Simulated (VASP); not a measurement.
# Si2N (P4_2/mnm) in VASP: a series of runs

Si2N is run at these levels: PBE; tasks: single point.

Program: VASP 6.6.1. These are calculated values, not measurements. Logs are shortened: lines on timing, memory, paths and dates and some standing lists are left out, and cuts for length are marked.

## Step 1: The cell of the first run

It takes space group P4_2/mnm (No. 136, tetragonal). Conventional cell: a = 4.215 Å, b = 4.215 Å, c = 2.569 Å, α = 90.00°, β = 90.00°, γ = 90.00°. Within 2.3 Å of Si (site symmetry m2m) lie 3 N at 1.76 to 1.77 Å. N (site symmetry mmm) has 6 Si at 1.76 to 1.77 Å within 2.3 Å.

## Step 2: Single point, PBE

Contents of INCAR:

```
PREC = Accurate ; ENCUT = 520
EDIFF = 1E-6 ; ISMEAR = 0
SIGMA = 0.1 ; LREAL = F
LASPH = T ; NELM = 60
ALGO = Normal ; ISIF = 2
LWAVE = F ; LCHARG = T
GGA = PE ; LELF = T
LVHAR = T ; NBANDS = 22
```

Contents of KPOINTS:

```
Automatic mesh
0
Gamma
  4 4 8
```

Contents of POSCAR:

```
Si2N
1.0
    4.2149001088      0.0000000000      0.0000000000
    0.0000000000      4.2149001088      0.0000000000
    0.0000000000      0.0000000000      2.5690295974
Si N
4 2
Direct
    0.2953028374      0.2953028374      0.0000000000
    0.7046971626      0.7046971626      0.0000000000
    0.7953028374      0.2046971626      0.5000000000
    0.2046971626      0.7953028374      0.5000000000
    0.0000000000      0.0000000000      0.0000000000
    0.5000000000      0.5000000000      0.5000000000
```

Potentials or basis: VASP PAW PBE potentials, release 64 (Si, N).

The run is started by

```console
$ cat potpaw_PBE.64/Si/POTCAR potpaw_PBE.64/N/POTCAR > POTCAR
$ mpirun -np 1 vasp_std > vasp.out
```

OUTCAR:

```text
PREC = Accurate
   ENCUT = 520
   EDIFF = 1E-6
   ISMEAR = 0
   LREAL = F
   LASPH = T
   NELM = 60
   ISIF = 2
   GGA = PE

 ion  position               nearest neighbor table
   1  0.295  0.295  0.000-   5 1.76   6 1.77   6 1.77   2 2.44   4 2.50   3 2.50   4 2.50   3 2.50
                             4 2.50   4 2.50   3 2.50   3 2.50   2 3.03   2 3.03
   2  0.705  0.705  0.000-   5 1.76   6 1.77   6 1.77   1 2.44   4 2.50   3 2.50   4 2.50   3 2.50
                             3 2.50   3 2.50   4 2.50   4 2.50   1 3.03   1 3.03
   3  0.795  0.205  0.500-   6 1.76   5 1.77   5 1.77   4 2.44   1 2.50   1 2.50   2 2.50   2 2.50
                             2 2.50   2 2.50   1 2.50   1 2.50   4 3.03   4 3.03
   4  0.205  0.795  0.500-   6 1.76   5 1.77   5 1.77   3 2.44   1 2.50   1 2.50   2 2.50   2 2.50
                             1 2.50   1 2.50   2 2.50   2 2.50   3 3.03   3 3.03
   5  0.000  0.000  0.000-   1 1.76   2 1.76   3 1.77   4 1.77   3 1.77   4 1.77
   6  0.500  0.500  0.500-   3 1.76   4 1.76   1 1.77   2 1.77   1 1.77   2 1.77

  LATTYP: Found a simple tetragonal cell.
 ALAT       =     4.2149001088
 C/A-ratio  =     0.6095113837

  Lattice vectors:

 A1 = (   4.2149001088,   0.0000000000,   0.0000000000)
 A2 = (   0.0000000000,   4.2149001088,   0.0000000000)
 A3 = (   0.0000000000,   0.0000000000,   2.5690295974)

Analysis of symmetry for initial positions (statically):
=====================================================================
 Subroutine PRICEL returns:
 Original cell was already a primitive cell.

 Routine SETGRP: Setting up the symmetry group for a
 simple tetragonal supercell.

 Subroutine GETGRP returns: Found 16 space group operations
 (whereof  8 operations were pure point group operations)
 out of a pool of 16 trial point group operations.

The static configuration has the point symmetry D_2h.
 The point group associated with its full space group is D_4h.

Analysis of symmetry for dynamics (positions and initial velocities):
=====================================================================
 Subroutine PRICEL returns:
 Original cell was already a primitive cell.

 Routine SETGRP: Setting up the symmetry group for a
 simple tetragonal supercell.

 Subroutine GETGRP returns: Found 16 space group operations
 (whereof  8 operations were pure point group operations)
 out of a pool of 16 trial point group operations.

The dynamic configuration has the point symmetry D_2h.
 The point group associated with its full space group is D_4h.

 Subroutine INISYM returns: Found 16 space group operations
 (whereof  8 operations are pure point group operations),
 and found     1 'primitive' translations

----------------------------------------------------------------------------------------

                                     Primitive cell

  volume of cell :      45.6398

  direct lattice vectors                    reciprocal lattice vectors
     4.214900109  0.000000000  0.000000000     0.237253547  0.000000000  0.000000000
     0.000000000  4.214900109  0.000000000     0.000000000  0.237253547  0.000000000
     0.000000000  0.000000000  2.569029597     0.000000000  0.000000000  0.389252035

  length of vectors
     4.214900109  4.214900109  2.569029597     0.237253547  0.237253547  0.389252035

  position of ions in fractional coordinates (direct lattice)
     0.295302837  0.295302837  0.000000000
     0.704697163  0.704697163  0.000000000
     0.795302837  0.204697163  0.500000000
     0.204697163  0.795302837  0.500000000
     0.000000000  0.000000000  0.000000000
     0.500000000  0.500000000  0.500000000

  ion indices of the primitive-cell ions
   primitive index   ion index
                 1           1
                 2           2
                 3           3
                 4           4
                 5           5
                 6           6

----------------------------------------------------------------------------------------

 KPOINTS: Automatic mesh

Automatic generation of k-mesh.
 Grid dimensions read from file:
 generate k-points for:    4    4    8

 Generating k-lattice:

  Cartesian coordinates                     Fractional coordinates (reciprocal lattice)
     0.059313387  0.000000000  0.000000000     0.250000000  0.000000000  0.000000000
     0.000000000  0.059313387  0.000000000     0.000000000  0.250000000  0.000000000
     0.000000000  0.000000000  0.048656504     0.000000000  0.000000000  0.125000000

  Length of vectors
     0.059313387  0.059313387  0.048656504

  Shift w.r.t. Gamma in fractional coordinates (k-lattice)
     0.000000000  0.000000000  0.000000000

 Subroutine IBZKPT returns following result:
 ===========================================

 Found     30 irreducible k-points:

 Following reciprocal coordinates:
            Coordinates               Weight
  0.000000  0.000000  0.000000      1.000000
  0.250000  0.000000  0.000000      4.000000
  0.500000  0.000000  0.000000      2.000000
  0.250000  0.250000  0.000000      4.000000
  0.500000  0.250000  0.000000      4.000000
  0.500000  0.500000  0.000000      1.000000
[... 16 lines left out ...]
  0.500000  0.250000  0.375000      8.000000
  0.500000  0.500000  0.375000      2.000000
 [... further k-points ...]
   k-points           NKPTS =     30   k-points in BZ     NKDIM =     30   number of bands    NBANDS=     22
   number of dos      NEDOS =    301   number of ions     NIONS =      6
   total plane-waves  NPLWV =  20480
   dimension x,y,z NGX =    32 NGY =   32 NGZ =   20
   dimension x,y,z NGXF=    64 NGYF=   64 NGZF=   40
   ions per type =               4   2
   NGX,Y,Z   is equivalent  to a cutoff of  12.62, 12.62, 12.94 a.u.
   NGXF,Y,Z  is equivalent  to a cutoff of  25.24, 25.24, 25.88 a.u.
 SYSTEM =  unknown system
   PREC   = accura    normal or accurate (medium, high low for compatibility)
   ISTART =      0    job   : 0-new  1-cont  2-samecut
   ICHARG =      2    charge: 1-file 2-atom 10-const
   ISPIN  =      1    spin polarized calculation?
   LNONCOLLINEAR =      F non collinear calculations
   LSORBIT =      F    spin-orbit coupling
   LASPH  =      T    aspherical Exc in radial PAW
   ENCUT  =  520.0 eV  38.22 Ry    6.18 a.u.   7.84  7.84  4.78*2*pi/ulx,y,z
   NELM   =     60;   NELMIN=  2; NELMDL= -5     # of ELM steps
   EDIFF  = 0.1E-05   stopping-criterion for ELM
   LREAL  =      F    real-space projection
   EDIFFG = 0.1E-04   stopping-criterion for IOM
   NSW    =      0    number of steps for IOM
   IBRION =     -1    ionic relax: 0-MD 1-quasi-New 2-CG
   NFREE  =      0    steps in history (QN), initial steepest desc. (CG)
   ISIF   =      2    stress and relaxation
   ISYM   =      2    0-nonsym 1-usesym 2-fastsym
   POTIM  = 0.5000    time-step for ionic-motion
   TEBEG  =    0.0;   TEEND  =   0.0 temperature during run
   PSTRESS=    0.0 pullay stress
   NELECT =      26.0000    total number of electrons
   NUPDOWN=      -1.0000    fix difference up-down
   EMIN   =  10.00;   EMAX   =-10.00  energy-range for DOS
   EFERMI =   0.00;   METHOD = LEGACY
   ISMEAR =     0;   SIGMA  =   0.10  broadening in eV -4-tet -1-fermi 0-gaus
   EFERMI_NEDOS =   21; number of points for ismear=-14 and -15
   IALGO  =     38    algorithm
   IMIX   =      4    mixing-type and parameters
     AMIX     =   0.40;   BMIX     =  1.00
     AMIX_MAG =   1.60;   BMIX_MAG =  1.00
  volume/ion in A,a.u.               =       7.61        51.33
  Fermi-wavevector in a.u.,A,eV,Ry     =   1.357119  2.564584 25.058843  1.841773
  Thomas-Fermi vector in A             =   2.484065
   LORBIT       =      0    0 simple, 1 ext, 2 COOP (PROOUT), +10 PAW based schemes
   GGA     = PE    functional components
   LHFCALC =     F    Hartree Fock is set to
   AEXX    =    0.0000 exact exchange contribution
   IVDW    =     0    specifies the selected vdW correction
   LEPSILON=     F    determine dielectric tensor
   LRPA    =     F    only Hartree local field effects (RPA)
 non-spin polarized calculation
 Gauss-broadening in eV      SIGMA  =   0.10
  energy-cutoff  :      520.00
  volume of cell :       45.64
 maximum number of plane-waves:      1249
 NGX is ok and might be reduce to    32
   NGX = 15   NGY = 15   NGZ =  9

 number of electron      25.9999995 magnetization

 Free energy of the ion-electron system (eV)
  ---------------------------------------------------
  ext. energy  EPLUGINS =         0.00000000
  ---------------------------------------------------
  free energy    TOTEN  =       -24.01842281 eV

  energy without entropy =      -24.00798911  energy(sigma->0) =      -24.01320596

 E-fermi :  17.4098     XC(G=0): -13.4403

 val. band max:       17.3654380141   @ k =   0.2500   0.0000   0.2500
 cond. band min:      17.4773338793   @ k =   0.5000   0.5000   0.5000
 fundamental gap:      0.1118958652
 Fermi energy:        17.4098453054

 k-point     1 :       0.0000    0.0000    0.0000
  band No.  band energies     occupation
      1      -7.5620      2.00000
      2      -5.1747      2.00000
      3       2.5086      2.00000
      4       2.5086      2.00000
      5       6.2559      2.00000
      6       6.2559      2.00000
[... 14 lines left out ...]
     21      25.9760      0.00000
     22      27.3436      0.00000

 k-point     2 :       0.2500    0.0000    0.0000
  band No.  band energies     occupation
      1      -7.2595      2.00000
      2      -5.5729      2.00000
      3       2.4605      2.00000
      4       2.8861      2.00000
      5       4.7334      2.00000
      6       5.4501      2.00000
[... 14 lines left out ...]
     21      26.3022      0.00000
     22      27.7854      0.00000
[... 523 lines left out ...]
     21      26.0447      0.00000
     22      26.0447      0.00000

 k-point    24 :       0.5000    0.5000    0.3750
  band No.  band energies     occupation
      1      -4.4140      2.00000
      2      -4.4140      2.00000
      3       2.9041      2.00000
      4       2.9041      2.00000
      5       3.2747      2.00000
      6       3.2747      2.00000
[... 14 lines left out ...]
     21      25.0372      0.00000
     22      25.0372      0.00000

 [... further k-points ...]

------------------------ aborting loop because EDIFF is reached ----------------------------------------

  FORCE on cell =-STRESS in cart. coord.  units (eV):
  Direction    XX          YY          ZZ          XY          YZ          ZX
  --------------------------------------------------------------------------------------
  -------------------------------------------------------------------------------------
  Total       44.4986097     44.4986097     27.3768798      0.0000000      0.0000000      0.0000000
  in kB     1562.1162290   1562.1162290    961.0607710      0.0000000      0.0000000      0.0000000
  external PRESSURE =    1361.7644097 kB  Pullay stress =       0.0000000 kB

 VOLUME and BASIS-vectors are now :
 -----------------------------------------------------------------------------
  energy-cutoff  :      520.00
  volume of cell :       45.64
      direct lattice vectors                 reciprocal lattice vectors
     4.214900109  0.000000000  0.000000000     0.237253547  0.000000000  0.000000000
     0.000000000  4.214900109  0.000000000     0.000000000  0.237253547  0.000000000
     0.000000000  0.000000000  2.569029597     0.000000000  0.000000000  0.389252035

 POSITION                                       TOTAL-FORCE (eV/Angst)
 -----------------------------------------------------------------------------------
      1.24467      1.24467      0.00000        -1.269019     -1.269019     -0.000000
      2.97023      2.97023      0.00000         1.269019      1.269019      0.000000
      3.35212      0.86278      1.28451        -1.269019      1.269019      0.000000
      0.86278      3.35212      1.28451         1.269019     -1.269019      0.000000
      0.00000      0.00000      0.00000         0.000000      0.000000      0.000000
      2.10745      2.10745      1.28451         0.000000      0.000000      0.000000
 -----------------------------------------------------------------------------------
    total drift:                                0.000000     -0.000000     -0.000000

  FREE ENERGIE OF THE ION-ELECTRON SYSTEM (eV)
  ---------------------------------------------------
  free  energy   TOTEN  =       -24.0184228109 eV

  energy  without entropy=      -24.0079891097  energy(sigma->0) =      -24.01320596
```

Wall time 31 s (1 thread of Intel Xeon Platinum 8259CL at 2.50GHz (Skylake/Cascade Lake), shared host); peak memory 0.15 GiB.

Results:

```yaml
Free_energy: -24.0184 eV
Pressure: 136.2 GPa
Largest_force: 1.795 eV/Å
Band_gap_on_the_k_mesh: zero (bands 13 and 14 overlap by 5.95 eV)
```

Forces on the atoms (eV/Å):
```
Si  -1.269 -1.269  0.000
Si   1.269  1.269  0.000
Si  -1.269  1.269  0.000
Si   1.269 -1.269  0.000
N    0.000  0.000  0.000
N    0.000  0.000  0.000
```

Caveat: the k points lie up to 0.37 Å⁻¹ apart, too coarse for converged energies and pressures of a metal; forces of over 1 eV/Å act on the atoms, so gaps and moduli don't describe the material at rest.

## Step 3: Single point, PBE

This run uses another cell than the first one, of 18.88 Å³/atom.

Contents of INCAR:

```
SYSTEM = Si2N
PREC = Accurate
ENCUT = 520
EDIFF = 1E-6
ISMEAR = 0
SIGMA = 0.1
LREAL = .FALSE.
LASPH = .TRUE.
NELM = 60
ALGO = Normal
ISIF = 2
LWAVE = .FALSE.
LCHARG = .FALSE.
GGA = PE
NBANDS = 22
```

Contents of KPOINTS:

```
regular mesh
0
G
  6 6 8
  0 0 0
```

Contents of POSCAR:

```
Si2N
1.0
    6.6370713778      0.0000000000      0.0000000000
    0.0000000000      6.6370713778      0.0000000000
    0.0000000000      0.0000000000      2.5720692743
Si N
4 2
Direct
    0.3549326499      0.3549326499      0.0000000000
    0.6450673501      0.6450673501      0.0000000000
    0.8549326499      0.1450673501      0.5000000000
    0.1450673501      0.8549326499      0.5000000000
    0.0000000000      0.0000000000      0.0000000000
    0.5000000000      0.5000000000      0.5000000000
```

Potentials or basis: VASP PAW PBE potentials, release 64 (Si, N).

The run is started by

```console
$ cat potpaw_PBE.64/Si/POTCAR potpaw_PBE.64/N/POTCAR > POTCAR
$ mpirun -np 1 vasp_std > vasp.out
```

It took 2.2 min on 1 thread of Intel Xeon Platinum 8259CL at 2.50GHz (Skylake/Cascade Lake), shared host; peak memory 0.26 GiB.

It converged, with:

| Quantity | Value |
| --- | --- |
| Free energy | -34.9025 eV |
| Pressure | 0.3 GPa |
| Largest force | 0.009 eV/Å |
| Band gap on the k mesh | zero (bands 13 and 14 overlap by 2.35 eV) |

Forces on the atoms (eV/Å):
```
Si   0.006  0.006  0.000
Si  -0.006 -0.006  0.000
Si   0.006 -0.006  0.000
Si  -0.006  0.006  0.000
N    0.000  0.000  0.000
N    0.000  0.000  0.000
```

Levels at points of the mesh, in eV from the Fermi level:
| k point | band 10 | band 11 | band 12 | band 13 | band 14 | band 15 | band 16 | band 17 |
| --- | --- | --- | --- | --- | --- | --- | --- | --- |
| (0.00, 0.00, 0.00) | -3.26 | -2.72 | -2.10 | -2.10 | 1.28 | 1.92 | 1.92 | 2.22 |
| (0.50, 0.00, 0.00) | -3.26 | -2.82 | -2.82 | -1.19 | -1.19 | 2.34 | 2.34 | 4.04 |
| (0.50, 0.50, 0.00) | -3.26 | -2.25 | -2.25 | -0.59 | -0.59 | 1.27 | 1.27 | 3.55 |
| (0.00, 0.00, 0.50) | -2.57 | -1.43 | -1.43 | 0.01 | 0.01 | 0.68 | 0.68 | 2.30 |
| (0.50, 0.00, 0.50) | -3.19 | -0.84 | -0.84 | -0.63 | -0.63 | 1.82 | 1.82 | 2.12 |
| (0.50, 0.50, 0.50) | -2.51 | -0.89 | -0.89 | -0.42 | -0.42 | 0.27 | 0.27 | 3.33 |

The gap in the log of VASP goes by the Fermi energy; the results here count the filled bands.